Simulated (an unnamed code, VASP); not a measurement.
Two plane-wave programs on PtSe2

```
Pt Se
1.0
     3.70629    0.00000    0.00000
    -1.85314    3.20974    0.00000
     0.00000    0.00000   22.79985
Pt Se
2 4
Cartesian
  0.0000 0.0000 5.8250
  2.4709 -1.4266 13.0849
  0.0000 2.1398 7.1499
  1.8531 1.0699 4.5000
  2.4709 0.7133 14.4099
  4.3240 -0.3566 11.7599
```

Alike in both runs: task single point; functional PBE; dispersion D3(BJ); k mesh 9 × 9 × 1; occupations gaussian, width 0.05 eV; no spin polarisation.

```csv
,VASP,unnamed code
version,VASP 6.6.1,unnamed code
potentials or method,"VASP PAW PBE potentials, release 64 (Pt, Se), cutoff 400 eV","scalar-relativistic, plane waves, PAW"
valence electrons in the cell,44,100
```

```tsv
	VASP	unnamed code	unnamed code less VASP
gap on the k mesh at the Fermi level (eV)	1.28	1.29	+0.009
least direct gap on the mesh (eV)	1.45	1.46	+0.009
rms of the force components (eV/Å)	0.021	0.021	-0.0001
```

VASP's potentials hold 44 valence electrons a cell and the unnamed code's 100, so a difference there can come from the potentials and not from the codes. The unnamed code's warnings: xc potential rough in thin density.

Neither program's run includes spin-orbit coupling.

Time and hardware:

|  | VASP | unnamed code |
| --- | --- | --- |
| wall time | not given | 52 s |
| run on | 1 core | 2 threads |
| processor | Intel Xeon Platinum 8375C (Ice Lake) | Arm Neoverse N1 |
| launch command | `mpirun -np 1 vasp_std > vasp.out` | `dft run input.yaml --threads 2 --pin off --max-ram 6144MiB --backend cpu --events-out ev --progress --plain --runs-dir out` |

Each time is that of a single run on a host shared with other jobs, which can slow it. A run may also have computed things that aren't shown. The unnamed code was a development build.
